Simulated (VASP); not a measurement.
Ta: single point with PBE

The system is Ta.

```xyz
1
Lattice="0.0000 2.1115 2.1115 2.1115 0.0000 2.1115 2.1115 2.1115 0.0000" Properties=species:S:1:pos:R:3 pbc="T T T"
Ta    0.0000    0.0000    0.0000
```

This isn't the form of Ta at room conditions, which is bcc.

| Item | Value |
| --- | --- |
| Program | VASP 6.6.1 |
| Task | single point |
| Functional | PBE |
| Potentials or basis | VASP PAW PBE potentials, release 64 (Ta_pv) |
| Cutoff | 500 eV |
| k mesh | 18 × 18 × 18 |
| Occupations | gaussian, width 0.05 eV |
| Spin | no spin polarisation |

- Pressure: 0.1 GPa
- Band gap on the k mesh: zero (an odd number of electrons rules out a gap without spin polarisation)

Levels at points of the mesh, in eV from the Fermi level:
```csv
k point,band 2,band 3,band 4,band 5,band 6,band 7,band 8,band 9
"(0.00, 0.00, 0.00)",-33.64,-33.64,-8.11,0.45,0.45,0.45,3.44,3.44
"(0.50, 0.00, 0.00)",-33.77,-33.77,-4.60,0.23,0.23,0.67,5.76,5.76
"(0.50, 0.50, 0.00)",-34.00,-34.00,-4.37,-3.32,2.87,5.75,6.44,6.44
```

It took 20 s on 1 thread of Intel Xeon 8481C, on a shared host, peak memory 0.17 GiB.

Caveat: spin-orbit coupling is left out, which moves the levels of the heavy elements.
